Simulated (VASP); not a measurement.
A run of VASP 6.6.1 is set up as follows.

The input INCAR:

```
PREC = Accurate
ENCUT = 520
EDIFF = 1E-8
ISMEAR = -1
SIGMA = 0.03
LREAL = False
LASPH = True
NELM = 150
ALGO = Normal
ISIF = 2
LWAVE = False
LCHARG = False
ISPIN = 2
MAGMOM = 3
LORBIT = 11
LMAXMIX = 4
GGA = PE
LEFG = True
NBANDS = 14
```

Contents of KPOINTS:

```
regular mesh
0
Gamma
  18 18 18
```

File POSCAR:

```
Fe
1.0
    2.3199158621      0.0000000000      0.0000000000
    0.0000000000      2.3199158621      0.0000000000
    0.0000000000      0.0000000000      2.3199158621
Fe
1
Direct
    0.0000000000      0.0000000000      0.0000000000
```

Potentials or basis: VASP PAW PBE potentials, release 64 (Fe).

Command:

```bash
$ cat potpaw_PBE.64/Fe/POTCAR > POTCAR
$ mpirun -np 1 vasp_std > vasp.out
```

Q: Estimate the net moment.

A: 2.31 μB per cell.

Q: Estimate the pressure.

A: 9.4 GPa.

Caveat: without QUAD_EFG the Cq values of the log hold for a quadrupole moment of 1 mb, not for the nuclei.

Timing: the VASP run behind this took 61 s of wall time on one MPI rank of Intel Xeon 6975P-C. The host was shared, so the time is rough.
